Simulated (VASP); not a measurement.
Se:

```xyz
1
Lattice="2.8106 0.0000 0.0000 0.0000 2.8106 0.0000 0.0000 0.0000 2.8106" Properties=species:S:1:pos:R:3 pbc="T T T"
Se    0.0000    0.0000    0.0000
```

This isn't the form of Se at room conditions, which is trigonal, of chains.

| Quantity | Value |
| --- | --- |
| Program | VASP 6.6.1 |
| Task | relaxation of cell and atoms |
| Functional | LDA |
| Potentials or basis | VASP PAW LDA potentials, release 64 (Se) |
| Cutoff | 500 eV |
| k mesh | 4 × 4 × 4 |
| Occupations | fermi-dirac, width 0.1 eV |
| Spin | no spin polarisation |

At the start: pressure -5.5 GPa; volume 22.20 Å³/atom.

Where does the relaxation end?

Over 3 steps the energy falls by 31.3 meV/atom and the volume is 20.52 Å³/atom (-7.6 %); space group Pm-3m (No. 221, to 0.1 Å) before and after.

Step by step:
```
step  energy change (eV)  largest force (eV/Å)  pressure (GPa)  volume (Å³)
   1              0.0000                0.0000           -5.51        22.20
   2             -0.0248                0.0000            3.19        19.84
   3             -0.0313                0.0000           -0.01        20.52
```

Final structure:
```
Se
1.0
     2.73786    0.00000    0.00000
     0.00000    2.73786    0.00000
     0.00000    0.00000    2.73786
Se
1
Direct
  0.00000 0.00000 0.00000
```

Caveat: the k points lie up to 0.57 Å⁻¹ apart in the final cell, too coarse for converged energies and pressures of a metal.

Timing: the LDA cell relaxation behind this took 3.9 s of wall time on one MPI rank of Intel Xeon 8481C. Command: `mpirun -np 1 vasp_std > vasp.out`. The host was shared with other jobs, which can slow a run.
